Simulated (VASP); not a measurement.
# CuH3 (P4/mmm) in VASP: further runs, part 2 of 2

VASP 6.6.1.

**3. Single point, PBE**

Input file INCAR:

```
PREC     = Accurate       # precision mode
ENCUT    = 520            # plane-wave cutoff, eV
EDIFF    = 1E-6           # SCF threshold, eV
ISMEAR   = 0              # smearing method
SIGMA    = 0.1            # smearing width, eV
LREAL    = False          # projectors in reciprocal space
LASPH    = True           # aspherical terms in the spheres
NELM     = 80             # most SCF steps
ALGO     = Normal         # electronic algorithm
ISIF     = 2              # what is computed and relaxed
LWAVE    = False          # write WAVECAR
LCHARG   = False          # write CHGCAR
GGA      = PE             # functional
NBANDS   = 15             # bands
```

Input file KPOINTS:

```
Automatic mesh
0
Gamma
  6 6 6
```

Input file POSCAR:

```
CuH3
1.0
    2.7993925052      0.0000000000      0.0000000000
    0.0000000000      2.7993925052      0.0000000000
    0.0000000000      0.0000000000      2.7214156097
Cu H
1 3
Direct
    0.0000000000      0.0000000000      0.0000000000
    0.0000000000      0.5000000000      0.5000000000
    0.5000000000      0.0000000000      0.5000000000
    0.5000000000      0.5000000000      0.0000000000
```

Potentials or basis: VASP PAW PBE potentials, release 64 (Cu, H).

Command:

```sh
$ cat potpaw_PBE.64/Cu/POTCAR potpaw_PBE.64/H/POTCAR > POTCAR
$ mpirun -np 1 vasp_std > vasp.out
```

It took 22 s on 1 thread of Oxide Virtual Turin-like, shared host; peak memory 0.1 GiB.

It converged, with:

```yaml
Free_energy: -11.1886 eV
Pressure: -0.6 GPa
Band_gap_on_the_k_mesh: zero (bands 7 and 8 overlap by 3.29 eV)
```

Levels at points of the mesh, in eV from the Fermi level:
| k point | band 5 | band 6 | band 7 | band 8 | band 9 | band 10 |
| --- | --- | --- | --- | --- | --- | --- |
| (0.00, 0.00, 0.00) | -4.00 | -4.00 | 2.72 | 3.06 | 7.47 | 7.47 |
| (0.50, 0.00, 0.00) | -4.45 | -3.96 | -3.15 | 2.26 | 10.16 | 12.13 |
| (0.50, 0.50, 0.00) | -4.36 | -4.36 | -3.67 | -0.58 | 0.82 | 12.90 |
| (0.00, 0.00, 0.50) | -4.57 | -3.95 | -3.00 | 1.95 | 10.03 | 12.52 |
| (0.50, 0.00, 0.50) | -4.46 | -4.37 | -3.64 | -0.40 | 1.19 | 12.04 |
| (0.50, 0.50, 0.50) | -3.60 | 0.54 | 0.62 | 0.62 | 2.58 | 2.76 |

Caveat: the k points lie up to 0.38 Å⁻¹ apart, too coarse for converged energies and pressures of a metal.

**4. Single point, PBE**

This run uses another cell than the first one, of 7.41 Å³/atom.

Input file INCAR:

```
PREC     = Accurate       # precision mode
ENCUT    = 520            # plane-wave cutoff, eV
EDIFF    = 1E-7           # SCF threshold, eV
ISMEAR   = 0              # smearing method
SIGMA    = 0.1            # smearing width, eV
LREAL    = False          # projectors in reciprocal space
LASPH    = True           # aspherical terms in the spheres
NELM     = 100            # most SCF steps
ALGO     = Normal         # electronic algorithm
ISIF     = 2              # what is computed and relaxed
LWAVE    = False          # write WAVECAR
LCHARG   = True           # write CHGCAR
GGA      = PE             # functional
LELF     = True           # ELF
LVHAR    = True         
NBANDS   = 15             # bands
```

Input file KPOINTS:

```
regular mesh
0
Gamma
  6 6 6
```

Input file POSCAR:

```
CuH3
1.0
    3.1048728171      0.0000000000      0.0000000000
    0.0000000000      3.1048728171      0.0000000000
    0.0000000000      0.0000000000      3.0729590581
Cu H
1 3
Direct
    0.0000000000      0.0000000000      0.0000000000
    0.0000000000      0.5000000000      0.5000000000
    0.5000000000      0.0000000000      0.5000000000
    0.5000000000      0.5000000000      0.0000000000
```

Command:

```sh
$ cat potpaw_PBE.64/Cu/POTCAR potpaw_PBE.64/H/POTCAR > POTCAR
$ mpirun -np 1 vasp_std > vasp.out
```

It took 30 s on 1 thread of Oxide Virtual Turin-like, shared host; peak memory 0.11 GiB.

Results (log left out):

```
Free energy            : -10.4440 eV
Pressure               : -21.9 GPa
Band gap on the k mesh : zero (bands 7 and 8 overlap by 2.49 eV)
```

Stress tensor (GPa, compression positive):
```
-21.96   0.00   0.00
  0.00 -21.96   0.00
  0.00   0.00 -21.88
```

Levels at points of the mesh, in eV from the Fermi level:
| k point | band 4 | band 5 | band 6 | band 7 | band 8 | band 9 | band 10 | band 11 |
| --- | --- | --- | --- | --- | --- | --- | --- | --- |
| (0.00, 0.00, 0.00) | -2.99 | -2.99 | -2.99 | 2.04 | 2.15 | 7.08 | 7.08 | 7.38 |
| (0.50, 0.00, 0.00) | -3.26 | -3.26 | -2.96 | -2.44 | 1.81 | 7.37 | 10.53 | 10.85 |
| (0.50, 0.50, 0.00) | -3.76 | -3.20 | -3.20 | -2.79 | -0.45 | 0.64 | 10.37 | 10.37 |
| (0.00, 0.00, 0.50) | -3.28 | -3.28 | -2.96 | -2.41 | 1.71 | 7.32 | 10.64 | 10.64 |
| (0.50, 0.00, 0.50) | -3.72 | -3.23 | -3.20 | -2.78 | -0.40 | 0.75 | 10.12 | 10.18 |
| (0.50, 0.50, 0.50) | -2.77 | -2.76 | 0.28 | 0.29 | 0.29 | 2.96 | 3.03 | 3.03 |

Caveat: the cell stands under tension.

**5. Relaxation of cell and atoms, PBE**

This run uses another cell than the first one, of 7.41 Å³/atom.

Input file INCAR:

```
PREC = Accurate ; ENCUT = 600
EDIFF = 1E-6 ; ISMEAR = 0
SIGMA = 0.1 ; LREAL = False
LASPH = True ; NELM = 100
ALGO = Normal ; ISIF = 3
LWAVE = False ; LCHARG = False
GGA = PE ; IBRION = 2
NSW = 90 ; EDIFFG = -0.04
```

KPOINTS is that of step 4.

POSCAR is that of step 4.

Command:

```sh
$ cat potpaw_PBE.64/Cu/POTCAR potpaw_PBE.64/H/POTCAR > POTCAR
$ mpirun -np 1 vasp_std > vasp.out
```

It took 78 s on 1 thread of Oxide Virtual Turin-like, shared host; peak memory 0.14 GiB.

It converged, with:

* Free energy: -11.1909 eV
* Relaxed volume: 5.30 Å³/atom
* Relaxed cell: a = 2.776 Å, b = 2.776 Å, c = 2.749 Å, α = 90.00°, β = 90.00°, γ = 90.00°
* Space group after relaxing (to 0.1 Å): Pm-3m (No. 221)
* Energy gained by relaxing: 186.7 meV/atom
* Ionic steps: 4
* Pressure after relaxing: 1.0 GPa
* Band gap on the k mesh: zero (bands 7 and 8 overlap by 3.36 eV)

Stress tensor (GPa, compression positive):
```
1.20 0.00 0.00
0.00 1.20 0.00
0.00 0.00 0.68
```

The path:
| step | energy change (eV) | largest force (eV/Å) | pressure (GPa) | volume (Å³) |
| --- | --- | --- | --- | --- |
| 1 | 0.0000 | 0.0000 | -21.94 | 29.62 |
| 2 | -0.5040 | 0.0000 | -16.33 | 25.49 |
| 3 | -0.7415 | 0.0000 | -3.31 | 21.90 |
| 4 | -0.7466 | 0.0000 | 1.03 | 21.19 |

Final structure:
```xyz
4
Lattice="2.7764 0.0000 0.0000 0.0000 2.7764 0.0000 0.0000 0.0000 2.7492" Properties=species:S:1:pos:R:3 pbc="T T T"
Cu    0.0000    0.0000    0.0000
H     0.0000    1.3882    1.3746
H     1.3882    0.0000    1.3746
H     1.3882    1.3882    0.0000
```

Levels at points of the mesh, in eV from the Fermi level:
```
           k point  band 3  band 4  band 5  band 6  band 7  band 8  band 9  band 10  band 11
(0.00, 0.00, 0.00)   -6.01   -4.05   -4.05   -4.05    2.82    2.95    7.68     7.68     8.05
(0.50, 0.00, 0.00)   -5.28   -4.56   -4.54   -4.01   -3.16    2.19   10.19    12.46    12.85
(0.50, 0.50, 0.00)   -5.73   -5.40   -4.44   -4.44   -3.71   -0.53    0.96    12.58    12.58
(0.00, 0.00, 0.50)   -5.25   -4.59   -4.59   -4.01   -3.11    2.07   10.14    12.60    12.60
(0.50, 0.00, 0.50)   -5.60   -5.34   -4.48   -4.44   -3.70   -0.47    1.09    12.28    12.34
(0.50, 0.50, 0.50)   -6.93   -3.68   -3.67    0.55    0.58    0.58    2.62     2.68     2.68
```

Caveat: the volume moved by over 15 % at a fixed basis, so the end points are rough.

**6. Single point, PBE**

This run uses another cell than the first one, of 5.32 Å³/atom.

Input file INCAR:

```
SYSTEM = CuH3
  ALGO = Normal
  EDIFF = 1E-6
  ENCUT = 520
  GGA = PE
  ISIF = 2
  ISMEAR = 0
  LASPH = .TRUE.
  LCHARG = .FALSE.
  LREAL = .FALSE.
  LWAVE = .FALSE.
  NBANDS = 15
  NELM = 80
  PREC = Accurate
  SIGMA = 0.1
```

Input file KPOINTS:

```
k-points
0
G
  16 16 16
  0 0 0
```

Input file POSCAR:

```
CuH3
1.0
    2.7846120741      0.0000000000      0.0000000000
    0.0000000000      2.7846120741      0.0000000000
    0.0000000000      0.0000000000      2.7435080473
Cu H
1 3
Direct
    0.0000000000      0.0000000000      0.0000000000
    0.0000000000      0.5000000000      0.5000000000
    0.5000000000      0.0000000000      0.5000000000
    0.5000000000      0.5000000000      0.0000000000
```

Potentials or basis: VASP PAW PBE potentials, release 64 (Cu, H).

Command:

```sh
$ cat potpaw_PBE.64/Cu/POTCAR potpaw_PBE.64/H/POTCAR > POTCAR
$ mpirun -np 1 vasp_std > vasp.out
```

It took 2.9 min on 1 thread of Oxide Virtual Turin-like, shared host; peak memory 0.2 GiB.

It converged, with:

| Item | Value |
| --- | --- |
| Free energy | -11.2019 eV |
| Pressure | 0.1 GPa |
| Band gap on the k mesh | zero (bands 7 and 8 overlap by 3.35 eV) |

Stress tensor (GPa, compression positive):
```
0.04 0.00 0.00
0.00 0.04 0.00
0.00 0.00 0.23
```

Levels at points of the mesh, in eV from the Fermi level:
| k point | band 4 | band 5 | band 6 | band 7 | band 8 | band 9 | band 10 | band 11 |
| --- | --- | --- | --- | --- | --- | --- | --- | --- |
| (0.00, 0.00, 0.00) | -3.94 | -3.94 | -3.94 | 2.90 | 3.08 | 7.73 | 7.73 | 8.29 |
| (0.50, 0.00, 0.00) | -4.44 | -4.42 | -3.90 | -3.06 | 2.32 | 10.28 | 12.47 | 13.05 |
| (0.50, 0.50, 0.00) | -5.29 | -4.32 | -4.32 | -3.60 | -0.44 | 1.03 | 12.76 | 12.76 |
| (0.00, 0.00, 0.50) | -4.48 | -4.48 | -3.90 | -2.98 | 2.16 | 10.20 | 12.67 | 12.67 |
| (0.50, 0.00, 0.50) | -5.20 | -4.37 | -4.32 | -3.58 | -0.35 | 1.22 | 12.31 | 12.41 |
| (0.50, 0.50, 0.50) | -3.57 | -3.55 | 0.64 | 0.69 | 0.69 | 2.72 | 2.82 | 2.82 |

**7. Relaxation of cell and atoms, PBE**

Input file INCAR:

```
ALGO = Fast
EDIFF = 1E-7
EDIFFG = -0.01
ENCUT = 600
GGA = PE
IBRION = 2
ISIF = 3
ISMEAR = 0
LASPH = True
LCHARG = False
LREAL = False
LWAVE = False
NELM = 80
NSW = 100
PREC = Accurate
SIGMA = 0.1
```

Input file KPOINTS:

```
k-points
0
Gamma
  16 16 16
```

Input file POSCAR:

```
CuH3
1.0
    2.7993925052      0.0000000000      0.0000000000
    0.0000000000      2.7993925052      0.0000000000
    0.0000000000      0.0000000000      2.7214156097
Cu H
1 3
Direct
    0.0000000000      0.0000000000      0.0000000000
    0.0000000000      0.5000000000      0.5000000000
    0.5000000000      0.0000000000      0.5000000000
    0.5000000000      0.5000000000      0.0000000000
```

Command:

```sh
$ cat potpaw_PBE.64/Cu/POTCAR potpaw_PBE.64/H/POTCAR > POTCAR
$ mpirun -np 1 vasp_std > vasp.out
```

It took 10 min on 1 thread of Oxide Virtual Turin-like, shared host; peak memory 0.22 GiB.

Results (log left out):

| Property | Result |
| --- | --- |
| Free energy | -11.2024 eV |
| Relaxed volume | 5.32 Å³/atom |
| Relaxed cell | a = 2.785 Å, b = 2.785 Å, c = 2.742 Å, α = 90.00°, β = 90.00°, γ = 90.00° |
| Space group after relaxing (to 0.1 Å) | Pm-3m (No. 221) |
| Energy gained by relaxing | 0.2 meV/atom |
| Ionic steps | 5 |
| Pressure after relaxing | 0.1 GPa |
| Band gap on the k mesh | zero (bands 7 and 8 overlap by 3.34 eV) |

Stress tensor (GPa, compression positive):
```
0.06 0.00 0.00
0.00 0.06 0.00
0.00 0.00 0.29
```

The path:
| step | energy change (eV) | largest force (eV/Å) | pressure (GPa) | volume (Å³) |
| --- | --- | --- | --- | --- |
| 1 | 0.0000 | 0.0000 | -0.18 | 21.33 |
| 2 | -0.0002 | 0.0000 | -0.05 | 21.31 |
| 3 | -0.0005 | 0.0000 | 0.34 | 21.25 |
| 4 | -0.0005 | 0.0000 | 0.47 | 21.23 |
| 5 | -0.0007 | 0.0000 | 0.14 | 21.27 |

Final structure:
```cif
data_structure
_symmetry_space_group_name_H-M 'P 1'
_symmetry_Int_Tables_number 1
_cell_length_a 2.7853
_cell_length_b 2.7853
_cell_length_c 2.7419
_cell_angle_alpha 90.000
_cell_angle_beta 90.000
_cell_angle_gamma 90.000
_cell_volume 21.27
loop_
_atom_site_label
_atom_site_type_symbol
_atom_site_fract_x
_atom_site_fract_y
_atom_site_fract_z
_atom_site_occupancy
Cu1 Cu 0.00000 0.00000 0.00000 1
H1 H 0.00000 0.50000 0.50000 1
H2 H 0.50000 0.00000 0.50000 1
H3 H 0.50000 0.50000 0.00000 1
```

Levels at points of the mesh, in eV from the Fermi level:
```
           k point  band 5  band 6  band 7  band 8  band 9  band 10
(0.00, 0.00, 0.00)   -3.94   -3.94    2.90    3.09    7.72     7.72
(0.50, 0.00, 0.00)   -4.42   -3.90   -3.06    2.32   10.28    12.45
(0.50, 0.50, 0.00)   -4.32   -4.32   -3.60   -0.45    1.02    12.78
(0.00, 0.00, 0.50)   -4.48   -3.90   -2.98    2.15   10.19    12.67
(0.50, 0.00, 0.50)   -4.38   -4.32   -3.58   -0.34    1.22    12.30
(0.50, 0.50, 0.50)   -3.55    0.64    0.70    0.70    2.72     2.82
```

**8. Summary**

| task | cell | k mesh | cutoff (eV) | gap on the mesh (eV) | pressure (GPa) |
| --- | --- | --- | --- | --- | --- |
| relaxation of cell and atoms | relaxed from a = 2.799, b = 2.799, c = 2.721 Å, 4 atoms | 16 × 16 × 16 | 600 | none | 0.1 |
| single point | a = 2.799, b = 2.799, c = 2.721 Å, 4 atoms | 6 × 6 × 6 | 520 | none | -0.6 |
| single point | a = 3.105, b = 3.105, c = 3.073 Å, 4 atoms | 6 × 6 × 6 | 520 | none | -21.9 |
| relaxation of cell and atoms | relaxed from a = 3.105, b = 3.105, c = 3.073 Å, 4 atoms | 6 × 6 × 6 | 600 | none | 1.0 |
| single point | a = 2.785, b = 2.785, c = 2.744 Å, 4 atoms | 16 × 16 × 16 | 520 | none | 0.1 |

Alike in all rows: level PBE; potentials or basis VASP PAW PBE potentials, release 64 (Cu, H); no spin polarisation; smearing gaussian 0.1 eV.

Caveats: some runs use coarse meshes; the cell stands under tension (at least some runs); the volume moved by over 15 % at a fixed basis, so the end points are rough (at least some runs).

Total energies depend on the potentials used, so only differences within one code and one set of settings carry meaning.
